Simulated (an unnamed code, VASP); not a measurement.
One calculation of Bi, two programs

```
Bi
1.0
     2.13897    1.23494    4.46503
    -2.13897    1.23494    4.46503
     0.00000   -2.46988    4.46503
Bi
2
Cartesian
  0.0000 0.0000 3.1330
  0.0000 0.0000 10.2621
```

Alike in both runs: task single point; functional PBE; k mesh 12 × 12 × 12; occupations gaussian, width 0.15 eV; no spin polarisation.

|  | VASP | unnamed code |
| --- | --- | --- |
| version | VASP 6.6.1 | unnamed code |
| potentials or method | VASP PAW PBE potentials, release 64 (Bi_d) | scalar-relativistic, plane waves, PAW |
| plane-wave cutoff (eV) | 520 | 420 |
| valence electrons in the cell | 30 | 30 |

|  | VASP | unnamed code | unnamed code less VASP |
| --- | --- | --- | --- |
| gap on the k mesh at the Fermi level (eV) | none | none | - |
| pressure (GPa) | 2.2 | 2.2 | +0.05 |
| traceless stress, the component that is largest in VASP (GPa) | -2.22 | -2.23 | -0.011 |
| rms of the force components (eV/Å) | 0.026 | 0.030 | +0.0041 |

Atom by atom the forces differ by 0.004 eV/Å (rms over components). A gap of «none» marks a metal or a gap that the smearing closes. With one functional, cell and mesh, what is left measures potentials, basis and numerics.

Spin-orbit coupling is off throughout.

How long it took:

|  | VASP | unnamed code |
| --- | --- | --- |
| wall time | not given | 12 s |
| run on | 1 core | 1 thread |
| processor | Intel Xeon 8259CL | Arm Neoverse V2 |
| launch command | `mpirun -np 1 vasp_std > vasp.out` | `dft run input.yaml --threads 1 --pin off --max-ram 2560MiB --backend cpu --events-out ev --progress --plain --runs-dir out` |

Each time is that of a single run on a shared host, so it is rough. A run may also have computed things that aren't shown. The unnamed code was a development build.
